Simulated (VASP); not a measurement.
Wanted: the native input for a VASP 6.6.1 run.

- Task: single point
- Functional: PBE
- Potentials or basis: VASP PAW PBE potentials, release 64 (Ti_sv, Te)
- Cutoff: 500 eV
- k mesh: 6 × 6 × 4
- Occupations: methfessel-paxton, width 0.2 eV
- Spin: no spin polarisation
- Dipole correction: no
- Further INCAR settings: ALGO = Normal; EDIFF = 1e-06; NBANDS = 19

The structure of TiTe2 lies in POSCAR:

```
TiTe2
1.0
    3.7908320878      0.0000000000      0.0000000000
   -1.8954160439      3.2829568895      0.0000000000
    0.0000000000      0.0000000000      6.5541626300
Ti Te
1 2
Direct
    0.0000000000      0.0000000000      0.0000000000
    0.3333333333      0.6666666667      0.2578174199
    0.6666666667      0.3333333333      0.7421825801
```

These files were run (other wordings do the same):

INCAR

```
SYSTEM = TiTe2
  PREC = Accurate
  ENCUT = 500
  EDIFF = 1E-6
  ISMEAR = 1
  SIGMA = 0.2
  LREAL = .False.
  LASPH = .True.
  NELM = 120
  ALGO = Normal
  ISIF = 2
  LWAVE = .False.
  LCHARG = .True.
  GGA = PE
  LELF = .True.
  LVHAR = .True.
  NBANDS = 19
  GGA_COMPAT = .False.
```

KPOINTS

```
regular mesh
0
Gamma
  6 6 4
  0 0 0
```

Potentials or basis: VASP PAW PBE potentials, release 64 (Ti_sv, Te).

Run with:

```bash
$ cat potpaw_PBE.64/Ti_sv/POTCAR potpaw_PBE.64/Te/POTCAR > POTCAR
$ mpirun -np 1 vasp_std > vasp.out
```

It gave:

The pressure is 0.8 GPa and the largest force is 0.120 eV/Å. The band gap on the k mesh is zero (bands 12 and 13 overlap by 0.62 eV).

Caveat: spin-orbit coupling is left out, which moves the levels of the heavy elements; this functional lacks dispersion, which binds layers or chains, so the pressure and a relaxed spacing across them are unreliable.

Wall time 40 s on 1 thread of Intel Xeon 8481C (shared host), peak memory 0.2 GiB.
